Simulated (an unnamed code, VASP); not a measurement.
## In2SbAs: VASP beside the unnamed code

Contents of POSCAR:

```
In2SbAs
1.0
    4.4824182392      0.0000000000      0.0000000000
    0.0000000000      4.4824182392      0.0000000000
    0.0000000000      0.0000000000      6.3331213930
As In Sb
1 2 1
Direct
    0.0000000000      0.0000000000      0.0000000000
    0.0000000000      0.5000000000      0.7668656601
    0.5000000000      0.0000000000      0.2331343399
    0.5000000000      0.5000000000      0.5000000000
```

File INCAR.step1:

```
SYSTEM = In2SbAs
PREC     = Accurate       ! precision mode
ENCUT    = 520            ! plane-wave cutoff, eV
ISMEAR   = -1             ! smearing method
SIGMA    = 0.02           ! smearing width, eV
LREAL    = .False.        ! projectors in reciprocal space
LASPH    = .True.         ! aspherical terms in the spheres
NELM     = 100            ! most SCF steps
NBANDS   = 26             ! bands
GGA      = PE             ! functional
ALGO     = Normal         ! electronic algorithm
EDIFF    = 1E-4           ! SCF threshold, eV
LWAVE    = .True.         ! write WAVECAR
LCHARG   = .False.        ! write CHGCAR
```

INCAR.step2

```
SYSTEM = In2SbAs
PREC     = Accurate       ! precision mode
ENCUT    = 520            ! plane-wave cutoff, eV
EDIFF    = 1E-7           ! SCF threshold, eV
ISMEAR   = -1             ! smearing method
SIGMA    = 0.02           ! smearing width, eV
LREAL    = .False.        ! projectors in reciprocal space
LASPH    = .True.         ! aspherical terms in the spheres
NELM     = 100            ! most SCF steps
ALGO     = Normal         ! electronic algorithm
ISIF     = 2              ! what is computed and relaxed
LWAVE    = .False.        ! write WAVECAR
LCHARG   = .False.        ! write CHGCAR
METAGGA  = R2SCAN         ! meta-GGA
LMIXTAU  = .True.       
NBANDS   = 26             ! bands
ISTART   = 1
```

Contents of KPOINTS:

```
regular mesh
0
Gamma
  6 6 4
  0 0 0
```

Input for the unnamed code:

```yaml
crystal:
  lattice:
    - [4.4824182392, 0.0, 0.0]
    - [0.0, 4.4824182392, 0.0]
    - [0.0, 0.0, 6.333121393]
  atoms:
    - { symbol: As, position: [0.0, 0.0, 0.0] }
    - { symbol: In, position: [0.0, 0.5, 0.7668656601] }
    - { symbol: Sb, position: [0.5, 0.5, 0.5] }
    - { symbol: In, position: [0.5, 0.0, 0.2331343399] }
kpoints:
  mp_grid: { grid: [6, 6, 4] }
  band_path:
    path:
      - [0.0, 0.0, 0.0]
      - [0.0, 0.5, 0.0]
      - [0.5, 0.5, 0.0]
      - [0.0, 0.0, 0.5]
      - [0.0, 0.5, 0.5]
      - [0.5, 0.5, 0.5]
    npoints: 1
hamiltonian:
  xc: r2scan
scf:
  occupations: { method: fermi_dirac, width: 0.02 }
  n_extra_bands: 5
output:
  forces: true
  stress: true
  eigenvalues: true
```

Alike in both runs: task single point; functional r2SCAN; k mesh 6 × 6 × 4; occupations fermi-dirac, width 0.02 eV; no spin polarisation.

|  | VASP | unnamed code |
| --- | --- | --- |
| version | VASP 6.6.1 | unnamed code |
| potentials or method | VASP PAW PBE potentials, release 64 (As, In_d, Sb) | plane waves, PAW |
| plane-wave cutoff (eV) | 520 | 500 |
| valence electrons in the cell | 36 | 56 |

```tsv
	VASP	unnamed code	unnamed code less VASP
pressure (GPa)	0.0	0.0	0.00
```

VASP's potentials were made for PBE, not for r2SCAN. VASP's potentials hold 36 valence electrons a cell and the unnamed code's 56, so a difference there can come from the potentials and not from the codes.

Neither program's run includes spin-orbit coupling.

Run times:

- unnamed code: 35 s of wall time on 2 threads of an Arm Neoverse N1, started by `dft run input.yaml --threads 2 --pin off --max-ram 2764MiB --backend cpu --events-out ev --progress --plain --runs-dir out`.

Each time is that of a single run on a host shared with other jobs, which can slow it. A run may also have computed things that aren't shown. The unnamed code was a development build. These times show the scale of the cost.
